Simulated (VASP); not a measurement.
Set up this calculation in VASP 6.6.1, as the native input.

```yaml
Task: single point
Functional: PBE
Potentials_or_basis: VASP PAW PBE potentials, release 64 (In_d, Sn_d, Y_sv, Au)
Cutoff: 400 eV
k_mesh: 4 × 4 × 2
Occupations: fermi-dirac, width 0.05 eV
Spin: no spin polarisation
Dipole_correction: no
Further_INCAR_settings: ALGO = Normal; EDIFF = 1e-06; NBANDS = 44
```

The structure of Y2InSnAu2 lies in POSCAR:

```
Y2InSnAu2
1.0
    2.4543070000      4.0727710000     -0.0347400000
   -2.2258720000      3.9408840000     -0.0235210000
   -0.0178430000     -0.0534980000      7.4233390000
In Sn Y Au
1 1 2 2
Direct
    0.6680558037      0.6534301257      0.4842915821
    0.3160829904      0.3659912046      0.9627372807
    0.9479231536      0.0312175707      0.2448083159
    0.9750313981      0.0356905124      0.7370326301
    0.6842193075      0.6439837914      0.0730676481
    0.3352417605      0.3035270523      0.5701301744
```

These files were run (other wordings do the same):

INCAR

```
PREC = Accurate
ENCUT = 400
EDIFF = 1E-6
ISMEAR = -1
SIGMA = 0.05
LREAL = False
LASPH = True
NELM = 120
ALGO = Normal
ISIF = 2
LWAVE = False
LCHARG = True
GGA = PE
LELF = True
LVHAR = True
NBANDS = 44
GGA_COMPAT = False
```

KPOINTS

```
Automatic mesh
0
Gamma
  4 4 2
```

Potentials or basis: VASP PAW PBE potentials, release 64 (In_d, Sn_d, Y_sv, Au).

The run is started by

```sh
$ cat potpaw_PBE.64/In_d/POTCAR potpaw_PBE.64/Sn_d/POTCAR potpaw_PBE.64/Y_sv/POTCAR potpaw_PBE.64/Au/POTCAR > POTCAR
$ mpirun -np 1 vasp_std > vasp.out
```

Results of the run:

* Pressure: 5.4 GPa
* Largest force: 1.512 eV/Å
* Band gap on the k mesh: zero (an odd number of electrons rules out a gap without spin polarisation)

Caveat: the k points lie up to 0.42 Å⁻¹ apart, too coarse for converged energies and pressures of a metal; spin-orbit coupling is left out, which moves the levels of the heavy elements; forces of over 1 eV/Å act on the atoms, so gaps and moduli don't describe the material at rest.

Run time: 86 s on 1 thread of Intel(R) Xeon(R) Processor (Emerald Rapids), on a shared host, peak memory 0.26 GiB.
